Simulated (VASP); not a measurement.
Here is a VASP 6.6.1 calculation.

INCAR

```
PREC     = Accurate       # precision mode
ENCUT    = 520            # plane-wave cutoff, eV
EDIFF    = 1E-7           # SCF threshold, eV
ISMEAR   = 0              # smearing method
SIGMA    = 0.15           # smearing width, eV
LREAL    = F              # projectors in reciprocal space
LASPH    = T              # aspherical terms in the spheres
NELM     = 100            # most SCF steps
ALGO     = Fast           # electronic algorithm
ISIF     = 2              # what is computed and relaxed
LWAVE    = F              # write WAVECAR
LCHARG   = F              # write CHGCAR
GGA      = PS             # functional
NBANDS   = 35             # bands
```

Contents of KPOINTS:

```
regular mesh
0
Gamma
  12 12 12
```

File POSCAR:

```
Ta2Si
1.0
   -3.0683767195      3.0683767195      2.5198993614
    3.0683767195     -3.0683767195      2.5198993614
    3.0683767195      3.0683767195     -2.5198993614
Ta Si
4 2
Direct
    0.6760289948      0.8498966070      0.5259256018
    0.8498966070      0.3239710052      0.1738676123
    0.3239710052      0.1501033930      0.4740743982
    0.1501033930      0.6760289948      0.8261323878
    0.2681014216      0.2681014216      0.0000000000
    0.7318985784      0.7318985784      0.0000000000
```

Potentials or basis: VASP PAW PBE potentials, release 64 (Ta_pv, Si).

Launch:

```console
$ cat potpaw_PBE.64/Ta_pv/POTCAR potpaw_PBE.64/Si/POTCAR > POTCAR
$ mpirun -np 1 vasp_std > vasp.out
```

(1) Predict the pressure.

(2) Estimate the largest force.

(3) What does it give for the band gap on the k mesh?

Results:

(1) 1.6 GPa.

(2) 1.071 eV/Å.

(3) zero (bands 26 and 27 overlap by 0.64 eV).

Caveat: the cell differs from its parent crystal (atoms displaced along a vibrational mode); the PAW data sets were made with another functional, which shifts forces and pressure a little; spin-orbit coupling is left out, which moves the levels of the heavy elements.

Timing: the PBEsol single point behind this (6 atoms in its input) needed 28 min (wall time) on one MPI rank of AMD EPYC (Zen 3). The host was shared, so the time is rough.
